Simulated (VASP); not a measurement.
Wanted: the native input for a VASP 6.6.1 run.

```
Task                   : single point
Functional             : PBE
Potentials or basis    : VASP PAW PBE potentials, release 64 (Ga_d, P)
Cutoff                 : 500 eV
k mesh                 : 6 × 6 × 6
Occupations            : gaussian, width 0.1 eV
Spin                   : no spin polarisation
Dipole correction      : no
Further INCAR settings : ALGO = Normal; EDIFF = 1e-06; NBANDS = 16
```

The structure of GaP lies in POSCAR:

```
GaP
1.0
    0.0000000000      2.7200000000      2.7200000000
    2.7200000000      0.0000000000      2.7200000000
    2.7200000000      2.7200000000      0.0000000000
Ga P
1 1
Direct
    0.0000000000      0.0000000000      0.0000000000
    0.2500000000      0.2500000000      0.2500000000
```

One way to write it, as run:

INCAR

```
SYSTEM = GaP
PREC = Accurate
ENCUT = 500
EDIFF = 1E-6
ISMEAR = 0
SIGMA = 0.1
LREAL = .False.
LASPH = .True.
NELM = 120
ALGO = Normal
ISIF = 2
LWAVE = .False.
LCHARG = .False.
GGA = PE
NBANDS = 16
GGA_COMPAT = .False.
```

KPOINTS

```
Automatic mesh
0
Gamma
  6 6 6
  0 0 0
```

Potentials or basis: VASP PAW PBE potentials, release 64 (Ga_d, P).

Command:

```console
$ cat potpaw_PBE.64/Ga_d/POTCAR potpaw_PBE.64/P/POTCAR > POTCAR
$ mpirun -np 1 vasp_std > vasp.out
```

It gave:

```
Pressure               : 3.0 GPa
Band gap on the k mesh : 1.64 eV (least direct gap 1.87 eV)
```

It took 28 s on 1 thread of Intel Xeon 8259CL, on a shared host, peak memory 0.15 GiB.
